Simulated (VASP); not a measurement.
Wanted: the native input for a VASP 6.6.1 run.

| Property | Result |
| --- | --- |
| Task | single point |
| Functional | PBE |
| Potentials or basis | VASP PAW PBE potentials, release 64 (B, Ru_pv) |
| Cutoff | 500 eV |
| k mesh | 6 × 6 × 1 |
| Occupations | gaussian, width 0.1 eV |
| Spin | collinear spin, ferromagnetic start |
| Starting moments | [0.0, 0.0, 1.0, 1.0, 1.0, 1.0, 1.0, 1.0, 1.0, 1.0] μB |
| Dipole correction | no |
| Further INCAR settings | ALGO = Normal; EDIFF = 1e-06; NBANDS = 74 |

The structure of BRu4 lies in POSCAR:

```
BRu4
1.0
    2.7828984360      0.0000000000      0.0000000000
   -1.3914492180      2.4100607417      0.0000000000
    0.0000000000      0.0000000000     18.4789470840
B Ru
2 8
Direct
    0.6666666667      0.3333333333      0.2500000000
    0.3333333333      0.6666666667      0.7500000000
    0.3333333333      0.6666666667      0.1724706305
    0.3333333333      0.6666666667      0.3275293695
    0.6666666667      0.3333333333      0.0568272956
    0.3333333333      0.6666666667      0.9431727044
    0.6666666667      0.3333333333      0.8275293695
    0.6666666667      0.3333333333      0.6724706305
    0.3333333333      0.6666666667      0.5568272956
    0.6666666667      0.3333333333      0.4431727044
```

The input as run:

INCAR

```
SYSTEM = BRu4
PREC     = Accurate       ! precision mode
ENCUT    = 500            ! plane-wave cutoff, eV
EDIFF    = 1E-6           ! SCF threshold, eV
ISMEAR   = 0              ! smearing method
SIGMA    = 0.1            ! smearing width, eV
LREAL    = .False.        ! projectors in reciprocal space
LASPH    = .True.         ! aspherical terms in the spheres
NELM     = 200            ! most SCF steps
ALGO     = Normal         ! electronic algorithm
ISIF     = 2              ! what is computed and relaxed
LWAVE    = .False.        ! write WAVECAR
LCHARG   = .False.        ! write CHGCAR
ISPIN    = 2              ! spin polarisation
MAGMOM   = 0 0 1 1 1 1 1 1 1 1 ! initial moments
LORBIT   = 11             ! projections on sites
LMAXMIX  = 4              ! l up to which the mixer works
GGA      = PE             ! functional
NBANDS   = 74             ! bands
GGA_COMPAT= .False.
```

KPOINTS

```
Automatic mesh
0
Gamma
  6 6 1
  0 0 0
```

Potentials or basis: VASP PAW PBE potentials, release 64 (B, Ru_pv).

Launch:

```bash
$ cat potpaw_PBE.64/B/POTCAR potpaw_PBE.64/Ru_pv/POTCAR > POTCAR
$ mpirun -np 1 vasp_std > vasp.out
```

It gave:

```
Pressure                                              : 0.2 GPa
Largest force                                         : 0.385 eV/Å
Band gap on the k mesh                                : zero (filled and empty bands overlap)
Net moment                                            : 0.00 μB per cell
Valence electrons inside the program's atomic spheres : B 1.86; Ru 12.77, 12.58 (each value once)
```

Caveat: the k points lie up to 0.43 Å⁻¹ apart, too coarse for converged energies and pressures of a metal.

It took 4 min on 1 thread of Oxide Virtual Turin-like Processor, with other jobs on the host, peak memory 0.27 GiB.
